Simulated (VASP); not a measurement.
# Hf (Pm-3m) in VASP: single point with LDA

Aim: the single point of Hf with LDA.

All numbers are computed with VASP 6.6.1; they aren't measurements. Logs are shortened: lines on timing, memory, paths and dates and some standing lists are left out, and cuts for length are marked.

### 1 The cell of the first run

The structure is cubic, space group Pm-3m (No. 221). Conventional cell: a = 4.114 Å, b = 4.114 Å, c = 4.114 Å, α = 90.00°, β = 90.00°, γ = 90.00°. Within 5.4 Å of Hf (site symmetry m-3m) lie 6 Hf at 4.11 Å.

### 2 Single point, LDA

Contents of INCAR:

```
ALGO     = Normal         # electronic algorithm
EDIFF    = 1E-6           # SCF threshold, eV
ENCUT    = 500            # plane-wave cutoff, eV
GGA      = CA             # functional
GGA_COMPAT= F            
ISIF     = 2              # what is computed and relaxed
ISMEAR   = -1             # smearing method
LASPH    = T              # aspherical terms in the spheres
LCHARG   = F              # write CHGCAR
LREAL    = F              # projectors in reciprocal space
LWAVE    = F              # write WAVECAR
NBANDS   = 11             # bands
NELM     = 120            # most SCF steps
PREC     = Accurate       # precision mode
SIGMA    = 0.1            # smearing width, eV
```

Contents of KPOINTS:

```
k-points
0
Gamma
  4 4 4
```

Contents of POSCAR:

```
Hf
1.0
    4.1138000000      0.0000000000      0.0000000000
    0.0000000000      4.1138000000      0.0000000000
    0.0000000000      0.0000000000      4.1138000000
Hf
1
Direct
    0.0000000000      0.0000000000      0.0000000000
```

Potentials or basis: VASP PAW LDA potentials, release 64 (Hf_pv).

Launch:

```bash
> cat potpaw_LDA.64/Hf_pv/POTCAR > POTCAR
> mpirun -np 1 vasp_std > vasp.out
```

OUTCAR:

```text
EDIFF = 1E-6
   ENCUT = 500
   GGA = CA
   ISIF = 2
   ISMEAR = -1
   LASPH = T
   LREAL = F
   NELM = 120
   PREC = Accurate

 ion  position               nearest neighbor table
   1  0.000  0.000  0.000-

  LATTYP: Found a simple cubic cell.
 ALAT       =     4.1138000000

  Lattice vectors:

 A1 = (   4.1138000000,   0.0000000000,   0.0000000000)
 A2 = (   0.0000000000,   4.1138000000,   0.0000000000)
 A3 = (   0.0000000000,   0.0000000000,   4.1138000000)

Analysis of symmetry for initial positions (statically):
=====================================================================
 Subroutine PRICEL returns:
 Original cell was already a primitive cell.

 Routine SETGRP: Setting up the symmetry group for a
 simple cubic supercell.

 Subroutine GETGRP returns: Found 48 space group operations
 (whereof 48 operations were pure point group operations)
 out of a pool of 48 trial point group operations.

The static configuration has the point symmetry O_h .

Analysis of symmetry for dynamics (positions and initial velocities):
=====================================================================
 Subroutine PRICEL returns:
 Original cell was already a primitive cell.

 Routine SETGRP: Setting up the symmetry group for a
 simple cubic supercell.

 Subroutine GETGRP returns: Found 48 space group operations
 (whereof 48 operations were pure point group operations)
 out of a pool of 48 trial point group operations.

The dynamic configuration has the point symmetry O_h .

 Subroutine INISYM returns: Found 48 space group operations
 (whereof 48 operations are pure point group operations),
 and found     1 'primitive' translations

----------------------------------------------------------------------------------------

                                     Primitive cell

  volume of cell :      69.6193

  direct lattice vectors                    reciprocal lattice vectors
     4.113800000  0.000000000  0.000000000     0.243084253  0.000000000  0.000000000
     0.000000000  4.113800000  0.000000000     0.000000000  0.243084253  0.000000000
     0.000000000  0.000000000  4.113800000     0.000000000  0.000000000  0.243084253

  length of vectors
     4.113800000  4.113800000  4.113800000     0.243084253  0.243084253  0.243084253

  position of ions in fractional coordinates (direct lattice)
     0.000000000  0.000000000  0.000000000

  ion indices of the primitive-cell ions
   primitive index   ion index
                 1           1

----------------------------------------------------------------------------------------

 KPOINTS: k-points

Automatic generation of k-mesh.
 Grid dimensions read from file:
 generate k-points for:    4    4    4

 Generating k-lattice:

  Cartesian coordinates                     Fractional coordinates (reciprocal lattice)
     0.060771063  0.000000000  0.000000000     0.250000000  0.000000000  0.000000000
     0.000000000  0.060771063  0.000000000     0.000000000  0.250000000  0.000000000
     0.000000000  0.000000000  0.060771063     0.000000000  0.000000000  0.250000000

  Length of vectors
     0.060771063  0.060771063  0.060771063

  Shift w.r.t. Gamma in fractional coordinates (k-lattice)
     0.000000000  0.000000000  0.000000000

 Subroutine IBZKPT returns following result:
 ===========================================

 Found     10 irreducible k-points:

 Following reciprocal coordinates:
            Coordinates               Weight
  0.000000  0.000000  0.000000      1.000000
  0.250000  0.000000  0.000000      6.000000
  0.500000  0.000000  0.000000      3.000000
  0.250000  0.250000  0.000000     12.000000
  0.500000  0.250000  0.000000     12.000000
  0.500000  0.500000  0.000000      3.000000
  0.250000  0.250000  0.250000      8.000000
  0.500000  0.250000  0.250000     12.000000
  0.500000  0.500000  0.250000      6.000000
  0.500000  0.500000  0.500000      1.000000
   k-points           NKPTS =     10   k-points in BZ     NKDIM =     10   number of bands    NBANDS=     11
   number of dos      NEDOS =    301   number of ions     NIONS =      1
   total plane-waves  NPLWV =  27000
   dimension x,y,z NGX =    30 NGY =   30 NGZ =   30
   dimension x,y,z NGXF=    60 NGYF=   60 NGZF=   60
   ions per type =               1
   NGX,Y,Z   is equivalent  to a cutoff of  12.12, 12.12, 12.12 a.u.
   NGXF,Y,Z  is equivalent  to a cutoff of  24.25, 24.25, 24.25 a.u.
 SYSTEM =  unknown system
   PREC   = accura    normal or accurate (medium, high low for compatibility)
   ISTART =      0    job   : 0-new  1-cont  2-samecut
   ICHARG =      2    charge: 1-file 2-atom 10-const
   ISPIN  =      1    spin polarized calculation?
   LNONCOLLINEAR =      F non collinear calculations
   LSORBIT =      F    spin-orbit coupling
   LASPH  =      T    aspherical Exc in radial PAW
   ENCUT  =  500.0 eV  36.75 Ry    6.06 a.u.   7.50  7.50  7.50*2*pi/ulx,y,z
   NELM   =    120;   NELMIN=  2; NELMDL= -5     # of ELM steps
   EDIFF  = 0.1E-05   stopping-criterion for ELM
   LREAL  =      F    real-space projection
   EDIFFG = 0.1E-04   stopping-criterion for IOM
   NSW    =      0    number of steps for IOM
   IBRION =     -1    ionic relax: 0-MD 1-quasi-New 2-CG
   NFREE  =      0    steps in history (QN), initial steepest desc. (CG)
   ISIF   =      2    stress and relaxation
   ISYM   =      2    0-nonsym 1-usesym 2-fastsym
   POTIM  = 0.5000    time-step for ionic-motion
   TEBEG  =    0.0;   TEEND  =   0.0 temperature during run
   PSTRESS=    0.0 pullay stress
   NELECT =      10.0000    total number of electrons
   NUPDOWN=      -1.0000    fix difference up-down
   EMIN   =  10.00;   EMAX   =-10.00  energy-range for DOS
   EFERMI =   0.00;   METHOD = LEGACY
   ISMEAR =    -1;   SIGMA  =   0.10  broadening in eV -4-tet -1-fermi 0-gaus
   EFERMI_NEDOS =   21; number of points for ismear=-14 and -15
   IALGO  =     38    algorithm
   IMIX   =      4    mixing-type and parameters
     AMIX     =   0.40;   BMIX     =  1.00
     AMIX_MAG =   1.60;   BMIX_MAG =  1.00
  volume/ion in A,a.u.               =      69.62       469.81
  Fermi-wavevector in a.u.,A,eV,Ry     =   0.857363  1.620182 10.001264  0.735072
  Thomas-Fermi vector in A             =   1.974406
   LORBIT       =      0    0 simple, 1 ext, 2 COOP (PROOUT), +10 PAW based schemes
   GGA     = CA    functional components
   LHFCALC =     F    Hartree Fock is set to
   AEXX    =    0.0000 exact exchange contribution
   IVDW    =     0    specifies the selected vdW correction
   LEPSILON=     F    determine dielectric tensor
   LRPA    =     F    only Hartree local field effects (RPA)
 non-spin polarized calculation
  energy-cutoff  :      500.00
  volume of cell :       69.62
 maximum number of plane-waves:      1800
   NGX = 15   NGY = 15   NGZ = 15

 number of electron      10.0000004 magnetization

 Free energy of the ion-electron system (eV)
  ---------------------------------------------------
  ext. energy  EPLUGINS =         0.00000000
  ---------------------------------------------------
  free energy    TOTEN  =        -5.65637259 eV

  energy without entropy =       -5.50421895  energy(sigma->0) =       -5.58029577

 E-fermi :  -0.7047     XC(G=0):  -7.0366

 val. band max:       -0.8265243117   @ k =   0.5000   0.5000   0.5000
 cond. band min:      -0.6765491401   @ k =   0.5000   0.0000   0.0000
 fundamental gap:      0.1499751715
 Fermi energy:        -0.7046820000

 k-point     1 :       0.0000    0.0000    0.0000
  band No.  band energies     occupation
      1     -33.1806      2.00000
      2     -33.1806      2.00000
      3     -33.1806      2.00000
      4      -4.4862      2.00000
      5      -1.0941      1.96008
      6      -1.0941      1.96008
      7       0.8050      0.00000
      8       0.8050      0.00000
      9       0.8050      0.00000
     10       5.3905      0.00000
     11       5.3905      0.00000

 k-point     2 :       0.2500    0.0000    0.0000
  band No.  band energies     occupation
      1     -33.1904      2.00000
      2     -33.1799      2.00000
      3     -33.1799      2.00000
      4      -3.9237      2.00000
      5      -0.9963      1.89728
      6      -0.8397      1.58823
      7       0.4479      0.00002
      8       0.4479      0.00002
      9       0.8350      0.00000
     10       2.8225      0.00000
     11       6.2399      0.00000

 k-point     3 :       0.5000    0.0000    0.0000
  band No.  band energies     occupation
      1     -33.2002      2.00000
      2     -33.1792      2.00000
      3     -33.1792      2.00000
      4      -3.1130      2.00000
      5      -0.8927      1.73526
      6      -0.6765      0.86026
      7       0.1550      0.00037
      8       0.1550      0.00037
      9       0.8653      0.00000
     10       1.2692      0.00000
     11       7.2482      0.00000

 k-point     4 :       0.2500    0.2500    0.0000
  band No.  band energies     occupation
      1     -33.1897      2.00000
      2     -33.1896      2.00000
      3     -33.1792      2.00000
      4      -3.3413      2.00000
      5      -0.8567      1.64123
      6      -0.5579      0.37445
      7      -0.0309      0.00237
      8       0.4649      0.00002
      9       0.5306      0.00001
     10       3.4652      0.00000
     11       3.5550      0.00000
[... 43 lines left out ...]
 k-point     8 :       0.5000    0.2500    0.2500
  band No.  band energies     occupation
      1     -33.1987      2.00000
      2     -33.1882      2.00000
      3     -33.1881      2.00000
      4      -1.7689      1.99995
      5      -0.9165      1.78537
      6      -0.3748      0.07122
      7      -0.2387      0.01876
      8       0.1103      0.00058
      9       1.3166      0.00000
     10       1.3257      0.00000
     11       5.1095      0.00000

 k-point     9 :       0.5000    0.5000    0.2500
  band No.  band energies     occupation
      1     -33.1979      2.00000
      2     -33.1979      2.00000
      3     -33.1875      2.00000
      4      -1.0140      1.91319
      5      -0.8297      1.55456
      6      -0.4559      0.15343
      7      -0.4559      0.15343
      8       1.3241      0.00000
      9       1.4107      0.00000
     10       1.8246      0.00000
     11       1.8246      0.00000

 k-point    10 :       0.5000    0.5000    0.5000
  band No.  band energies     occupation
      1     -33.1971      2.00000
      2     -33.1971      2.00000
      3     -33.1971      2.00000
      4      -0.8265      1.54357
      5      -0.8265      1.54357
      6      -0.8265      1.54357
      7       1.3441      0.00000
      8       1.3441      0.00000
      9       1.6095      0.00000
     10       2.4626      0.00000
     11       2.4626      0.00000

------------------------ aborting loop because EDIFF is reached ----------------------------------------

  FORCE on cell =-STRESS in cart. coord.  units (eV):
  Direction    XX          YY          ZZ          XY          YZ          ZX
  --------------------------------------------------------------------------------------
  -------------------------------------------------------------------------------------
  Total       -4.2745581     -4.2745581     -4.2745581     -0.0000000     -0.0000000      0.0000000
  in kB      -98.3721776    -98.3721776    -98.3721776     -0.0000000     -0.0000000      0.0000000
  external PRESSURE =     -98.3721776 kB  Pullay stress =       0.0000000 kB

 VOLUME and BASIS-vectors are now :
 -----------------------------------------------------------------------------
  energy-cutoff  :      500.00
  volume of cell :       69.62
      direct lattice vectors                 reciprocal lattice vectors
     4.113800000  0.000000000  0.000000000     0.243084253  0.000000000  0.000000000
     0.000000000  4.113800000  0.000000000     0.000000000  0.243084253  0.000000000
     0.000000000  0.000000000  4.113800000     0.000000000  0.000000000  0.243084253

 POSITION                                       TOTAL-FORCE (eV/Angst)
 -----------------------------------------------------------------------------------
      0.00000      0.00000      0.00000         0.000000      0.000000      0.000000
 -----------------------------------------------------------------------------------
    total drift:                                0.000000      0.000000     -0.000000

  FREE ENERGIE OF THE ION-ELECTRON SYSTEM (eV)
  ---------------------------------------------------
  free  energy   TOTEN  =        -5.6563725888 eV

  energy  without entropy=       -5.5042189477  energy(sigma->0) =       -5.58029577
```

Wall time 4.9 s (1 thread of Intel Xeon Platinum 8488C (Sapphire Rapids), shared host); peak memory 0.14 GiB.

What came out:

| Property | Result |
| --- | --- |
| Free energy | -5.6564 eV |
| Pressure | -9.8 GPa |
| Band gap on the k mesh | zero (band 5 reaches -0.48 eV, above the bottom of band 6 at -1.09 eV) |

Levels at points of the mesh, in eV from the Fermi level:
```csv
k point,band 2,band 3,band 4,band 5,band 6,band 7,band 8,band 9
"(0.00, 0.00, 0.00)",-32.48,-32.48,-3.78,-0.39,-0.39,1.51,1.51,1.51
"(0.50, 0.00, 0.00)",-32.47,-32.47,-2.41,-0.19,0.03,0.86,0.86,1.57
"(0.50, 0.50, 0.00)",-32.49,-32.47,-1.08,-0.48,0.98,0.98,1.59,1.59
"(0.50, 0.50, 0.50)",-32.49,-32.49,-0.12,-0.12,-0.12,2.05,2.05,2.31
```

Caveat: the k points lie up to 0.38 Å⁻¹ apart; spin-orbit coupling is left out, which moves the levels of the heavy elements.
